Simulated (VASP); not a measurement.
# KCl (P1) in VASP: single point with PBEsol

Aim: the single point of KCl with PBEsol.

Everything below comes from runs of VASP 6.6.1. Logs are shortened: lines on timing, memory, paths and dates and some standing lists are left out, and cuts for length are marked.

## 1. The cell of the first run

The typed cell holds 4 atoms: a = 4.413 Å, b = 4.413 Å, c = 7.644 Å, α = 73.22°, β = 73.22°, γ = 60.00°.

## 2. Single point, PBEsol (atoms displaced along several vibrational modes)

INCAR reads:

```
SYSTEM = KCl
PREC = Accurate ; ENCUT = 520
EDIFF = 1E-6 ; ISMEAR = 0
SIGMA = 0.05 ; LREAL = .False.
LASPH = .True. ; NELM = 80
ALGO = Normal ; ISIF = 2
LWAVE = .False. ; LCHARG = .False.
GGA = PS ; NBANDS = 24
```

KPOINTS reads:

```
Automatic mesh
0
Gamma
  6 6 6
  0 0 0
```

POSCAR reads:

```
KCl
1.0
    0.0000000000     -3.1207041401     -3.1207041401
   -3.1207041401      0.0000000000     -3.1207041401
    3.1207041401      3.1207041401     -6.2414082803
K Cl
2 2
Direct
    0.4170805582      0.6115589886      0.4983729766
    0.0926815821      0.8851869646     -0.0016270234
    0.7446165996      0.7517944668      0.7517944668
    0.2446165996      0.2517944668      0.2517944668
```

Potentials or basis: VASP PAW PBE potentials, release 64 (K_sv, Cl).

On the command line:

```bash
$ cat potpaw_PBE.64/K_sv/POTCAR potpaw_PBE.64/Cl/POTCAR > POTCAR
$ mpirun -np 1 vasp_std > vasp.out
```

OUTCAR:

```text
SYSTEM = KCl
   PREC = Accurate
   ENCUT = 520
   EDIFF = 1E-6
   ISMEAR = 0
   LREAL = .False.
   LASPH = .True.
   NELM = 80
   ISIF = 2
   GGA = PS

 ion  position               nearest neighbor table
   1  0.417  0.612  0.498-   4 2.78   3 2.91   3 3.07   4 3.23
   2  0.093  0.885  0.998-   4 2.79   3 2.83   3 3.08   4 3.23
   3  0.745  0.752  0.752-   2 2.83   1 2.91   1 3.07   2 3.08
   4  0.245  0.252  0.252-   1 2.78   2 2.79   1 3.23   2 3.23

  LATTYP: Found a trigonal (rhomboedric) cell.
 ALAT       =     7.6441327815
 COS(alpha) =     0.8333333333

  Lattice vectors:

 A1 = (   3.1207041401,   6.2414082802,  -3.1207041402)
 A2 = (   6.2414082802,   3.1207041401,  -3.1207041402)
 A3 = (   3.1207041401,   3.1207041401,  -6.2414082803)

Analysis of symmetry for initial positions (statically):
=====================================================================
 Subroutine PRICEL returns:
 Original cell was already a primitive cell.

 Routine SETGRP: Setting up the symmetry group for a
 trigonal (rhombohedral) supercell.

 Subroutine GETGRP returns: Found  1 space group operations
 (whereof  1 operations were pure point group operations)
 out of a pool of 12 trial point group operations.

The static configuration has the point symmetry C_1 .

Analysis of symmetry for dynamics (positions and initial velocities):
=====================================================================
 Subroutine PRICEL returns:
 Original cell was already a primitive cell.

 Routine SETGRP: Setting up the symmetry group for a
 trigonal (rhombohedral) supercell.

 Subroutine GETGRP returns: Found  1 space group operations
 (whereof  1 operations were pure point group operations)
 out of a pool of 12 trial point group operations.

The dynamic configuration has the point symmetry C_1 .

 Subroutine INISYM returns: Found  1 space group operations
 (whereof  1 operations are pure point group operations),
 and found     1 'primitive' translations

----------------------------------------------------------------------------------------

                                     Primitive cell

  volume of cell :     121.5676

  direct lattice vectors                    reciprocal lattice vectors
[... 88 lines left out ...]
   LASPH  =      T    aspherical Exc in radial PAW
   ENCUT  =  520.0 eV  38.22 Ry    6.18 a.u.   8.21  8.21 14.21*2*pi/ulx,y,z
   NELM   =     80;   NELMIN=  2; NELMDL= -5     # of ELM steps
   EDIFF  = 0.1E-05   stopping-criterion for ELM
   LREAL  =      F    real-space projection
   EDIFFG = 0.1E-04   stopping-criterion for IOM
   NSW    =      0    number of steps for IOM
   IBRION =     -1    ionic relax: 0-MD 1-quasi-New 2-CG
   NFREE  =      0    steps in history (QN), initial steepest desc. (CG)
   ISIF   =      2    stress and relaxation
   ISYM   =      2    0-nonsym 1-usesym 2-fastsym
   POTIM  = 0.5000    time-step for ionic-motion
   TEBEG  =    0.0;   TEEND  =   0.0 temperature during run
   PSTRESS=    0.0 pullay stress
   NELECT =      32.0000    total number of electrons
   NUPDOWN=      -1.0000    fix difference up-down
   EMIN   =  10.00;   EMAX   =-10.00  energy-range for DOS
   EFERMI =   0.00;   METHOD = LEGACY
   ISMEAR =     0;   SIGMA  =   0.05  broadening in eV -4-tet -1-fermi 0-gaus
   EFERMI_NEDOS =   21; number of points for ismear=-14 and -15
   IALGO  =     38    algorithm
   IMIX   =      4    mixing-type and parameters
     AMIX     =   0.40;   BMIX     =  1.00
     AMIX_MAG =   1.60;   BMIX_MAG =  1.00
  volume/ion in A,a.u.               =      30.39       205.09
  Fermi-wavevector in a.u.,A,eV,Ry     =   1.049185  1.982673 14.977157  1.100790
  Thomas-Fermi vector in A             =   2.184138
   LORBIT       =      0    0 simple, 1 ext, 2 COOP (PROOUT), +10 PAW based schemes
   GGA     = PS    functional components
   LHFCALC =     F    Hartree Fock is set to
   AEXX    =    0.0000 exact exchange contribution
   IVDW    =     0    specifies the selected vdW correction
   LEPSILON=     F    determine dielectric tensor
   LRPA    =     F    only Hartree local field effects (RPA)
 non-spin polarized calculation
 Gauss-broadening in eV      SIGMA  =   0.05
  energy-cutoff  :      520.00
  volume of cell :      121.57
 maximum number of plane-waves:      3292
 NGX is ok and might be reduce to    36

 number of electron      32.0000001 magnetization

 Free energy of the ion-electron system (eV)
  ---------------------------------------------------
  ext. energy  EPLUGINS =         0.00000000
  ---------------------------------------------------
  free energy    TOTEN  =       -13.71475233 eV

  energy without entropy =      -13.71475233  energy(sigma->0) =      -13.71475233

 E-fermi :  -1.6144     XC(G=0):  -7.7889

 val. band max:       -1.8271261483   @ k =   0.0000   0.0000   0.0000
 cond. band min:       3.2669988126   @ k =   0.0000   0.0000   0.0000
 fundamental gap:      5.0941249608
 Fermi energy:        -1.6144102732

 k-point     1 :       0.0000    0.0000    0.0000
  band No.  band energies     occupation
      1     -28.7521      2.00000
      2     -28.7293      2.00000
      3     -14.2493      2.00000
      4     -14.0030      2.00000
      5     -12.3344      2.00000
      6     -12.3062      2.00000
[... 637 lines left out ...]
     23       8.2352      0.00000
     24       8.7081      0.00000

 [... further k-points ...]

------------------------ aborting loop because EDIFF is reached ----------------------------------------

  FORCE on cell =-STRESS in cart. coord.  units (eV):
  Direction    XX          YY          ZZ          XY          YZ          ZX
  --------------------------------------------------------------------------------------
  -------------------------------------------------------------------------------------
  Total        2.4872832      1.4095108      0.0363336      0.6568491      0.0177383     -0.2213462
  in kB       32.7806865     18.5763846      0.4788513      8.6568203      0.2337784     -2.9171910
  external PRESSURE =      17.2786408 kB  Pullay stress =       0.0000000 kB

 VOLUME and BASIS-vectors are now :
 -----------------------------------------------------------------------------
  energy-cutoff  :      520.00
  volume of cell :      121.57
      direct lattice vectors                 reciprocal lattice vectors
     0.000000000 -3.120704140 -3.120704140     0.080110125 -0.240330376 -0.080110125
    -3.120704140  0.000000000 -3.120704140    -0.240330376  0.080110125 -0.080110125
     3.120704140  3.120704140 -6.241408280     0.080110125  0.080110125 -0.080110125

 POSITION                                       TOTAL-FORCE (eV/Angst)
 -----------------------------------------------------------------------------------
     -0.35322      0.25369     -6.32063         0.677184     -0.323772      0.085589
      0.35322      2.82639     -9.28289        -0.628667      0.501840     -0.077282
      0.00000      0.02240     -9.36211        -0.021950     -0.184799     -0.011822
      0.00000      0.02240     -3.12070        -0.026568      0.006731      0.003514
 -----------------------------------------------------------------------------------
    total drift:                                0.000034     -0.000450      0.000012

  FREE ENERGIE OF THE ION-ELECTRON SYSTEM (eV)
  ---------------------------------------------------
  free  energy   TOTEN  =       -13.7147523283 eV

  energy  without entropy=      -13.7147523283  energy(sigma->0) =      -13.71475233
```

OSZICAR:

```text
N       E                     dE             d eps       ncg     rms          rms(c)
DAV:   1     0.227714895603E+03    0.22771E+03   -0.13872E+04  5376   0.116E+03
DAV:   2     0.367522547371E+01   -0.22404E+03   -0.21214E+03  6856   0.306E+02
DAV:   3    -0.138307784881E+02   -0.17506E+02   -0.17425E+02  8936   0.720E+01
DAV:   4    -0.142347880865E+02   -0.40401E+00   -0.40325E+00  7840   0.110E+01
DAV:   5    -0.142476962485E+02   -0.12908E-01   -0.12908E-01  8064   0.156E+00    0.565E+00
DAV:   6    -0.137171636327E+02    0.53053E+00   -0.94608E-01  6632   0.434E+00    0.443E+00
DAV:   7    -0.136905167023E+02    0.26647E-01   -0.30363E-01  7032   0.255E+00    0.249E+00
DAV:   8    -0.137132771508E+02   -0.22760E-01   -0.62677E-02  7848   0.140E+00    0.429E-01
DAV:   9    -0.137132102656E+02    0.66885E-04   -0.68667E-03  7128   0.421E-01    0.166E-01
DAV:  10    -0.137147082742E+02   -0.14980E-02   -0.17736E-03  6824   0.244E-01    0.390E-02
DAV:  11    -0.137147377384E+02   -0.29464E-04   -0.92713E-05  7472   0.485E-02    0.110E-02
DAV:  12    -0.137147485844E+02   -0.10846E-04   -0.10749E-05  7064   0.184E-02    0.599E-03
DAV:  13    -0.137147520541E+02   -0.34697E-05   -0.40159E-06  6168   0.112E-02    0.202E-03
DAV:  14    -0.137147523283E+02   -0.27419E-06   -0.43586E-07  5280   0.465E-03
   1 F= -.13714752E+02 E0= -.13714752E+02  d E =-.187521E-11
```

stdout:

```text
POSCAR found type information on POSCAR K Cl
 POSCAR found :  2 types and       4 ions
 scaLAPACK will be used
 -----------------------------------------------------------------------------
|                                                                             |
|                                                                             |
|     You enforced a specific xc type in the INCAR file but a different       |
|     I HOPE YOU KNOW WHAT YOU ARE DOING!                                     |
|                                                                             |
 -----------------------------------------------------------------------------

 LDA part: xc-table for (Slater+PW92), standard interpolation
 POSCAR, INCAR and KPOINTS ok, starting setup
 FFT: planning ... GRIDC
 FFT: planning ... GRID_SOFT
 FFT: planning ... GRID
 WAVECAR not read
 entering main loop
```

Wall time 6 min (1 thread of Intel Xeon Platinum 8375C at 2.90GHz (Ice Lake), shared host); peak memory 0.43 GiB.

What came out:

```yaml
Free_energy: -13.7148 eV
Pressure: 1.7 GPa
Largest_force: 0.808 eV/Å
Band_gap_on_the_k_mesh: 5.09 eV
```

Forces in eV/Å, atoms in the order of the input:
```
K    0.677 -0.324  0.086
K   -0.629  0.502 -0.077
Cl  -0.022 -0.185 -0.012
Cl  -0.027  0.007  0.004
```

Levels at points of the mesh, in eV from the valence-band top:
| k point | band 13 | band 14 | band 15 | band 16 | band 17 | band 18 | band 19 | band 20 |
| --- | --- | --- | --- | --- | --- | --- | --- | --- |
| (0.00, 0.00, 0.00) | -0.28 | -0.06 | -0.03 | 0.00 | 5.09 | 7.19 | 8.01 | 8.37 |
| (0.50, 0.00, 0.00) | -0.46 | -0.38 | -0.35 | -0.21 | 7.32 | 7.34 | 8.02 | 8.32 |
| (0.00, 0.50, 0.00) | -0.47 | -0.38 | -0.38 | -0.22 | 7.31 | 7.38 | 8.01 | 8.33 |
| (0.50, 0.50, 0.50) | -0.42 | -0.39 | -0.29 | -0.24 | 7.29 | 7.36 | 8.11 | 8.21 |
| (0.50, 0.50, 0.00) | -0.38 | -0.28 | -0.24 | -0.18 | 6.59 | 7.23 | 8.09 | 8.59 |
| (0.00, 0.50, 0.50) | -0.41 | -0.36 | -0.26 | -0.17 | 6.46 | 7.49 | 8.40 | 8.76 |
| (0.50, 0.00, 0.50) | -0.39 | -0.34 | -0.27 | -0.15 | 6.51 | 7.38 | 8.24 | 8.68 |
| (0.00, 0.00, 0.50) | -0.26 | -0.24 | -0.11 | -0.07 | 6.33 | 6.37 | 7.84 | 7.86 |

Caveat: the cell differs from its parent crystal (atoms displaced along several vibrational modes); the PAW data sets were made with another functional, which shifts forces and pressure a little. A k mesh can miss the band edges.
